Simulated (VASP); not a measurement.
Input of a VASP 6.6.1 run:

The input INCAR:

```
SYSTEM = Co
ALGO = Normal ; EDIFF = 1E-6
ENCUT = 520 ; GGA = PE
ISIF = 2 ; ISMEAR = 0
ISPIN = 2 ; LASPH = .TRUE.
LCHARG = .FALSE. ; LMAXMIX = 4
LORBIT = 11 ; LREAL = .FALSE.
LWAVE = .FALSE. ; MAGMOM = 1.69 1.69
NBANDS = 20 ; NELM = 150
PREC = Accurate ; SIGMA = 0.1
```

KPOINTS

```
k-points
0
G
  14 14 8
  0 0 0
```

Contents of POSCAR:

```
Co
1.0
    2.4935221926      0.0000000000      0.0000000000
   -1.2467610963      2.1594535637      0.0000000000
    0.0000000000      0.0000000000      4.0277844638
Co
2
Direct
    0.3333333333      0.6666666667      0.2500000000
    0.6666666667      0.3333333333      0.7500000000
```

Potentials or basis: VASP PAW PBE potentials, release 64 (Co).

Command:

```console
$ cat potpaw_PBE.64/Co/POTCAR > POTCAR
$ mpirun -np 1 vasp_std > vasp.out
```

Task: Predict the site moments.

Result: Co +1.59 μB.

Task: What does it give for the pressure?

Result: -1.0 GPa.

Time and hardware: the PBE single point behind this (2 atoms in its input) took 40 s on one MPI rank of Intel Xeon 6975P-C (Granite Rapids). The host was shared with other jobs, which can slow a run.
